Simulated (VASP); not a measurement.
# Ba2AlO (P4/mmm) in VASP: a series of runs

Runs on Ba2AlO. Level: PBE. Tasks: single point, relaxation of cell and atoms.

All numbers are computed with VASP 6.6.1; they aren't measurements. Logs are shortened: lines on timing, memory, paths and dates and some standing lists are left out, and cuts for length are marked.

**1. The cell of the first run**

Symmetry: P4/mmm, No. 123, tetragonal system. The conventional cell has a = 3.433 Å, b = 3.433 Å, c = 7.530 Å, α = 90.00°, β = 90.00°, γ = 90.00°. Ba (site symmetry 4mm) has 4 Al at 3.02 Å and 4 O at 3.12 Å and 6 Ba at 3.43 to 3.92 Å within 4.0 Å. Within 4.0 Å of Al (site symmetry 4/mmm) lie 8 Ba at 3.02 Å and 4 Al at 3.43 Å and 2 O at 3.76 Å. Within 4.1 Å of O (site symmetry 4/mmm) lie 8 Ba at 3.12 Å and 4 O at 3.43 Å and 2 Al at 3.76 Å.

**2. Single point, PBE**

File INCAR:

```
PREC = Accurate
ENCUT = 600
EDIFF = 1E-6
ISMEAR = 0
SIGMA = 0.1
LREAL = F
LASPH = T
NELM = 120
ALGO = Normal
ISIF = 2
LWAVE = F
LCHARG = F
GGA = PE
NBANDS = 22
GGA_COMPAT = F
```

File KPOINTS:

```
regular mesh
0
Gamma
  6 6 2
```

File POSCAR:

```
Ba2AlO
1.0
    3.4332333200      0.0000000000      0.0000000000
    0.0000000000      3.4332333200      0.0000000000
    0.0000000000      0.0000000000      7.5295059300
Ba Al O
2 1 1
Direct
    0.0000000000      0.0000000000      0.7604988200
    0.0000000000      0.0000000000      0.2395011800
    0.5000000000      0.5000000000      0.0000000000
    0.5000000000      0.5000000000      0.5000000000
```

Potentials or basis: VASP PAW PBE potentials, release 64 (Ba_sv, Al, O).

Launch:

```
$ cat potpaw_PBE.64/Ba_sv/POTCAR potpaw_PBE.64/Al/POTCAR potpaw_PBE.64/O/POTCAR > POTCAR
$ mpirun -np 1 vasp_std > vasp.out
```

OUTCAR:

```text
PREC = Accurate
   ENCUT = 600
   EDIFF = 1E-6
   ISMEAR = 0
   LREAL = F
   LASPH = T
   NELM = 120
   ISIF = 2
   GGA = PE

 ion  position               nearest neighbor table
   1  0.000  0.000  0.760-   3 3.02   3 3.02   3 3.02   3 3.02   4 3.12   4 3.12   4 3.12   4 3.12
                             2 3.61   2 3.92
   2  0.000  0.000  0.240-   3 3.02   3 3.02   3 3.02   3 3.02   4 3.12   4 3.12   4 3.12   4 3.12
                             1 3.61   1 3.92
   3  0.500  0.500  0.000-   1 3.02   2 3.02   1 3.02   2 3.02   1 3.02   2 3.02   1 3.02   2 3.02

   4  0.500  0.500  0.500-   1 3.12   2 3.12   1 3.12   2 3.12   1 3.12   2 3.12   1 3.12   2 3.12

  LATTYP: Found a simple tetragonal cell.
 ALAT       =     3.4332333200
 C/A-ratio  =     2.1931238655

  Lattice vectors:

 A1 = (   3.4332333200,   0.0000000000,   0.0000000000)
 A2 = (   0.0000000000,   3.4332333200,   0.0000000000)
 A3 = (   0.0000000000,   0.0000000000,   7.5295059300)

Analysis of symmetry for initial positions (statically):
=====================================================================
 Subroutine PRICEL returns:
 Original cell was already a primitive cell.

 Routine SETGRP: Setting up the symmetry group for a
 simple tetragonal supercell.

 Subroutine GETGRP returns: Found 16 space group operations
 (whereof 16 operations were pure point group operations)
 out of a pool of 16 trial point group operations.

The static configuration has the point symmetry D_4h.

Analysis of symmetry for dynamics (positions and initial velocities):
=====================================================================
 Subroutine PRICEL returns:
 Original cell was already a primitive cell.

 Routine SETGRP: Setting up the symmetry group for a
 simple tetragonal supercell.

 Subroutine GETGRP returns: Found 16 space group operations
 (whereof 16 operations were pure point group operations)
 out of a pool of 16 trial point group operations.

The dynamic configuration has the point symmetry D_4h.

 Subroutine INISYM returns: Found 16 space group operations
 (whereof 16 operations are pure point group operations),
 and found     1 'primitive' translations

----------------------------------------------------------------------------------------

                                     Primitive cell

  volume of cell :      88.7510

  direct lattice vectors                    reciprocal lattice vectors
     3.433233320  0.000000000  0.000000000     0.291270621  0.000000000  0.000000000
     0.000000000  3.433233320  0.000000000     0.000000000  0.291270621  0.000000000
     0.000000000  0.000000000  7.529505930     0.000000000  0.000000000  0.132810839

  length of vectors
     3.433233320  3.433233320  7.529505930     0.291270621  0.291270621  0.132810839

  position of ions in fractional coordinates (direct lattice)
     0.000000000  0.000000000  0.760498820
     0.000000000  0.000000000  0.239501180
     0.500000000  0.500000000  0.000000000
     0.500000000  0.500000000  0.500000000

  ion indices of the primitive-cell ions
   primitive index   ion index
                 1           1
                 2           2
                 3           3
                 4           4

----------------------------------------------------------------------------------------

 KPOINTS: regular mesh

Automatic generation of k-mesh.
 Grid dimensions read from file:
 generate k-points for:    6    6    2

 Generating k-lattice:

  Cartesian coordinates                     Fractional coordinates (reciprocal lattice)
     0.048545103  0.000000000  0.000000000     0.166666667  0.000000000  0.000000000
     0.000000000  0.048545103  0.000000000     0.000000000  0.166666667  0.000000000
     0.000000000  0.000000000  0.066405420     0.000000000  0.000000000  0.500000000

  Length of vectors
     0.048545103  0.048545103  0.066405420

  Shift w.r.t. Gamma in fractional coordinates (k-lattice)
     0.000000000  0.000000000  0.000000000

 Subroutine IBZKPT returns following result:
 ===========================================

 Found     20 irreducible k-points:

 Following reciprocal coordinates:
            Coordinates               Weight
  0.000000  0.000000  0.000000      1.000000
  0.166667  0.000000  0.000000      4.000000
  0.333333  0.000000  0.000000      4.000000
  0.500000  0.000000  0.000000      2.000000
  0.166667  0.166667  0.000000      4.000000
  0.333333  0.166667  0.000000      8.000000
[... 12 lines left out ...]
  0.500000  0.333333  0.500000      4.000000
  0.500000  0.500000  0.500000      1.000000
   k-points           NKPTS =     20   k-points in BZ     NKDIM =     20   number of bands    NBANDS=     22
   number of dos      NEDOS =    301   number of ions     NIONS =      4
   total plane-waves  NPLWV =  47040
   dimension x,y,z NGX =    28 NGY =   28 NGZ =   60
   dimension x,y,z NGXF=    56 NGYF=   56 NGZF=  120
   ions per type =               2   1   1
   NGX,Y,Z   is equivalent  to a cutoff of  13.56, 13.56, 13.25 a.u.
   NGXF,Y,Z  is equivalent  to a cutoff of  27.12, 27.12, 26.50 a.u.
 SYSTEM =  unknown system
   PREC   = accura    normal or accurate (medium, high low for compatibility)
   ISTART =      0    job   : 0-new  1-cont  2-samecut
   ICHARG =      2    charge: 1-file 2-atom 10-const
   ISPIN  =      1    spin polarized calculation?
   LNONCOLLINEAR =      F non collinear calculations
   LSORBIT =      F    spin-orbit coupling
   LASPH  =      T    aspherical Exc in radial PAW
   ENCUT  =  600.0 eV  44.10 Ry    6.64 a.u.   6.86  6.86 15.04*2*pi/ulx,y,z
   NELM   =    120;   NELMIN=  2; NELMDL= -5     # of ELM steps
   EDIFF  = 0.1E-05   stopping-criterion for ELM
   LREAL  =      F    real-space projection
   EDIFFG = 0.1E-04   stopping-criterion for IOM
   NSW    =      0    number of steps for IOM
   IBRION =     -1    ionic relax: 0-MD 1-quasi-New 2-CG
   NFREE  =      0    steps in history (QN), initial steepest desc. (CG)
   ISIF   =      2    stress and relaxation
   ISYM   =      2    0-nonsym 1-usesym 2-fastsym
   POTIM  = 0.5000    time-step for ionic-motion
   TEBEG  =    0.0;   TEEND  =   0.0 temperature during run
   PSTRESS=    0.0 pullay stress
   NELECT =      29.0000    total number of electrons
   NUPDOWN=      -1.0000    fix difference up-down
   EMIN   =  10.00;   EMAX   =-10.00  energy-range for DOS
   EFERMI =   0.00;   METHOD = LEGACY
   ISMEAR =     0;   SIGMA  =   0.10  broadening in eV -4-tet -1-fermi 0-gaus
   EFERMI_NEDOS =   21; number of points for ismear=-14 and -15
   IALGO  =     38    algorithm
   IMIX   =      4    mixing-type and parameters
     AMIX     =   0.40;   BMIX     =  1.00
     AMIX_MAG =   1.60;   BMIX_MAG =  1.00
  volume/ion in A,a.u.               =      22.19       149.73
  Fermi-wavevector in a.u.,A,eV,Ry     =   1.127586  2.130829 17.299139  1.271451
  Thomas-Fermi vector in A             =   2.264273
   LORBIT       =      0    0 simple, 1 ext, 2 COOP (PROOUT), +10 PAW based schemes
   GGA     = PE    functional components
   LHFCALC =     F    Hartree Fock is set to
   AEXX    =    0.0000 exact exchange contribution
   IVDW    =     0    specifies the selected vdW correction
   LEPSILON=     F    determine dielectric tensor
   LRPA    =     F    only Hartree local field effects (RPA)
 non-spin polarized calculation
 Gauss-broadening in eV      SIGMA  =   0.10
  energy-cutoff  :      600.00
  volume of cell :       88.75
 maximum number of plane-waves:      2992
 NGX is ok and might be reduce to    28
   NGX = 13   NGY = 13   NGZ = 31

 number of electron      28.9999997 magnetization

 Free energy of the ion-electron system (eV)
  ---------------------------------------------------
  ext. energy  EPLUGINS =         0.00000000
  ---------------------------------------------------
  free energy    TOTEN  =       -13.16503031 eV

  energy without entropy =      -13.14905704  energy(sigma->0) =      -13.15704367

 E-fermi :   4.3869     XC(G=0):  -9.9974

 val. band max:        4.3665685340   @ k =   0.3333   0.3333   0.0000
 cond. band min:       4.4139678615   @ k =   0.1667   0.0000   0.5000
 fundamental gap:      0.0473993276
 Fermi energy:         4.3868946223

 k-point     1 :       0.0000    0.0000    0.0000
  band No.  band energies     occupation
      1     -23.5672      2.00000
      2     -23.4231      2.00000
      3     -11.5778      2.00000
      4      -9.3106      2.00000
      5      -8.2235      2.00000
      6      -7.8283      2.00000
[... 14 lines left out ...]
     21      10.9738      0.00000
     22      10.9803      0.00000

 k-point     2 :       0.1667    0.0000    0.0000
  band No.  band energies     occupation
      1     -23.4960      2.00000
      2     -23.3559      2.00000
      3     -11.5205      2.00000
      4      -9.3627      2.00000
      5      -8.3770      2.00000
      6      -8.3293      2.00000
[... 14 lines left out ...]
     21      10.0188      0.00000
     22      10.4626      0.00000

 k-point     3 :       0.3333    0.0000    0.0000
  band No.  band energies     occupation
      1     -23.3476      2.00000
      2     -23.2162      2.00000
      3     -11.4748      2.00000
      4      -9.6301      2.00000
      5      -9.3906      2.00000
      6      -9.0149      2.00000
[... 14 lines left out ...]
     21       9.2134      0.00000
     22      10.4004      0.00000

 k-point     4 :       0.5000    0.0000    0.0000
  band No.  band energies     occupation
      1     -23.2701      2.00000
      2     -23.1435      2.00000
      3     -11.5239      2.00000
      4      -9.8542      2.00000
      5      -9.7924      2.00000
      6      -9.1613      2.00000
[... 14 lines left out ...]
     21       8.8433      0.00000
     22      10.8530      0.00000

 k-point     5 :       0.1667    0.1667    0.0000
  band No.  band energies     occupation
      1     -23.4260      2.00000
      2     -23.2894      2.00000
      3     -11.4654      2.00000
      4      -9.3404      2.00000
      5      -8.3830      2.00000
      6      -8.3078      2.00000
[... 14 lines left out ...]
     21       8.9486      0.00000
     22       9.8231      0.00000

 k-point     6 :       0.3333    0.1667    0.0000
  band No.  band energies     occupation
      1     -23.2801      2.00000
      2     -23.1513      2.00000
      3     -11.4046      2.00000
      4      -9.5271      2.00000
      5      -9.2974      2.00000
      6      -8.9989      2.00000
[... 14 lines left out ...]
     21       9.4251      0.00000
     22      10.0010      0.00000

 k-point     7 :       0.5000    0.1667    0.0000
  band No.  band energies     occupation
      1     -23.2039      2.00000
      2     -23.0794      2.00000
      3     -11.4284      2.00000
      4      -9.7603      2.00000
      5      -9.7534      2.00000
      6      -9.0659      2.00000
[... 224 lines left out ...]
      6      -8.8994      2.00000
[... 14 lines left out ...]
     21       9.5043      0.00000
     22       9.9418      0.00000

 k-point    17 :       0.5000    0.1667    0.5000
  band No.  band energies     occupation
      1     -23.1773      2.00000
      2     -23.1070      2.00000
      3     -11.4047      2.00000
      4     -10.0296      2.00000
      5      -9.5016      2.00000
      6      -8.7878      2.00000
[... 14 lines left out ...]
     21       9.6116      0.00000
     22      10.8347      0.00000

 k-point    18 :       0.3333    0.3333    0.5000
  band No.  band energies     occupation
      1     -23.1132      2.00000
      2     -23.0438      2.00000
      3     -11.2642      2.00000
      4      -9.3938      2.00000
      5      -9.2432      2.00000
      6      -9.1052      2.00000
[... 14 lines left out ...]
     21      10.2120      0.00000
     22      10.4133      0.00000

 k-point    19 :       0.5000    0.3333    0.5000
  band No.  band energies     occupation
      1     -23.0408      2.00000
      2     -22.9728      2.00000
      3     -11.2134      2.00000
      4      -9.7692      2.00000
      5      -9.4815      2.00000
      6      -9.1864      2.00000
[... 14 lines left out ...]
     21      10.0095      0.00000
     22      10.4575      0.00000

 k-point    20 :       0.5000    0.5000    0.5000
  band No.  band energies     occupation
      1     -22.9698      2.00000
      2     -22.9031      2.00000
      3     -11.1086      2.00000
      4      -9.6267      2.00000
      5      -9.6267      2.00000
      6      -9.4781      2.00000
[... 14 lines left out ...]
     21       9.7883      0.00000
     22      12.2956      0.00000

------------------------ aborting loop because EDIFF is reached ----------------------------------------

  FORCE on cell =-STRESS in cart. coord.  units (eV):
  Direction    XX          YY          ZZ          XY          YZ          ZX
  --------------------------------------------------------------------------------------
  -------------------------------------------------------------------------------------
  Total        9.7015250      9.7015250      4.6384979      0.0000000      0.0000000      0.0000000
  in kB      175.1368243    175.1368243     83.7365055      0.0000000      0.0000000      0.0000000
  external PRESSURE =     144.6700513 kB  Pullay stress =       0.0000000 kB

 VOLUME and BASIS-vectors are now :
 -----------------------------------------------------------------------------
  energy-cutoff  :      600.00
  volume of cell :       88.75
      direct lattice vectors                 reciprocal lattice vectors
     3.433233320  0.000000000  0.000000000     0.291270621  0.000000000  0.000000000
     0.000000000  3.433233320  0.000000000     0.000000000  0.291270621  0.000000000
     0.000000000  0.000000000  7.529505930     0.000000000  0.000000000  0.132810839

 POSITION                                       TOTAL-FORCE (eV/Angst)
 -----------------------------------------------------------------------------------
      0.00000      0.00000      5.72618         0.000000      0.000000     -4.394413
      0.00000      0.00000      1.80333         0.000000     -0.000000      4.394413
      1.71662      1.71662      0.00000         0.000000      0.000000      0.000000
      1.71662      1.71662      3.76475         0.000000      0.000000      0.000000
 -----------------------------------------------------------------------------------
    total drift:                                0.000000      0.000000      0.000000

  FREE ENERGIE OF THE ION-ELECTRON SYSTEM (eV)
  ---------------------------------------------------
  free  energy   TOTEN  =       -13.1650303138 eV

  energy  without entropy=      -13.1490570351  energy(sigma->0) =      -13.15704367
```

It took 45 s on 1 thread of Intel Xeon 6975P-C, shared host; peak memory 0.23 GiB.

What came out:

- Free energy: -13.1650 eV
- Pressure: 14.5 GPa
- Largest force: 4.394 eV/Å

Forces on the atoms (eV/Å):
```
Ba   0.000  0.000 -4.394
Ba   0.000  0.000  4.394
Al   0.000  0.000  0.000
O    0.000  0.000  0.000
```

Stress tensor (GPa, compression positive):
```
17.51  0.00  0.00
 0.00 17.51  0.00
 0.00  0.00  8.37
```

Caveat: the k points lie up to 0.42 Å⁻¹ apart; spin-orbit coupling is left out, which moves the levels of the heavy elements; an odd number of electrons without spin polarisation forces a metal; a magnetic or distorted state may lie lower.

**3. Single point, PBE**

This run uses another cell than the first one, of 25.76 Å³/atom, 1.161 times its volume.

File INCAR:

```
ALGO = Normal ; EDIFF = 1E-6
ENCUT = 600 ; GGA = PE
GGA_COMPAT = False ; ISIF = 2
ISMEAR = 0 ; LASPH = True
LCHARG = False ; LREAL = False
LWAVE = False ; NBANDS = 22
NELM = 120 ; PREC = Accurate
SIGMA = 0.1
```

File KPOINTS:

```
k-points
0
Gamma
  6 6 2
```

File POSCAR:

```
Ba2AlO
1.0
    3.4496755714      0.0000000000      0.0000000000
    0.0000000000      3.4496755714      0.0000000000
    0.0000000000      0.0000000000      8.6598532567
Ba Al O
2 1 1
Direct
    0.0000000000      0.0000000000      0.6870661007
    0.0000000000      0.0000000000      0.3129338993
    0.5000000000      0.5000000000      0.0000000000
    0.5000000000      0.5000000000      0.5000000000
```

Potentials or basis: VASP PAW PBE potentials, release 64 (Ba_sv, Al, O).

Launch:

```
$ cat potpaw_PBE.64/Ba_sv/POTCAR potpaw_PBE.64/Al/POTCAR potpaw_PBE.64/O/POTCAR > POTCAR
$ mpirun -np 1 vasp_std > vasp.out
```

Wall time 46 s (1 thread of Intel Xeon 6975P-C, shared host); peak memory 0.25 GiB.

Results (log left out):

```
Free energy   : -16.1928 eV
Pressure      : 1.3 GPa
Largest force : 0.132 eV/Å
```

Forces in eV/Å, atoms in the order of the input:
```
Ba   0.000  0.000  0.132
Ba   0.000  0.000 -0.132
Al   0.000  0.000  0.000
O    0.000  0.000  0.000
```

Stress tensor (GPa, compression positive):
```
1.27 0.00 0.00
0.00 1.27 0.00
0.00 0.00 1.35
```

Levels at points of the mesh, in eV from the Fermi level:
| k point | band 11 | band 12 | band 13 | band 14 | band 15 | band 16 | band 17 | band 18 | band 19 | band 20 |
| --- | --- | --- | --- | --- | --- | --- | --- | --- | --- | --- |
| (0.00, 0.00, 0.00) | -3.64 | -2.46 | -2.46 | -0.29 | 0.01 | 0.17 | 0.67 | 3.14 | 3.76 | 4.20 |
| (0.50, 0.00, 0.00) | -3.51 | -2.71 | -2.63 | -1.45 | -0.08 | 1.24 | 1.49 | 2.14 | 4.19 | 4.51 |
| (0.50, 0.50, 0.00) | -3.77 | -3.77 | -2.10 | -0.10 | -0.10 | 0.73 | 1.62 | 1.72 | 2.38 | 2.38 |
| (0.00, 0.00, 0.50) | -3.37 | -2.45 | -2.45 | -1.17 | 0.05 | 0.60 | 0.78 | 1.96 | 4.50 | 4.50 |
| (0.50, 0.00, 0.50) | -3.42 | -2.63 | -2.60 | -1.41 | -0.69 | 1.52 | 1.52 | 2.60 | 4.01 | 4.16 |
| (0.50, 0.50, 0.50) | -3.72 | -3.72 | -1.45 | -0.70 | -0.34 | -0.34 | 2.57 | 2.57 | 2.93 | 3.15 |

Caveat: the k points lie up to 0.36 Å⁻¹ apart; spin-orbit coupling is left out, which moves the levels of the heavy elements; an odd number of electrons without spin polarisation forces a metal; a magnetic or distorted state may lie lower.

[end of part 1 of 2]
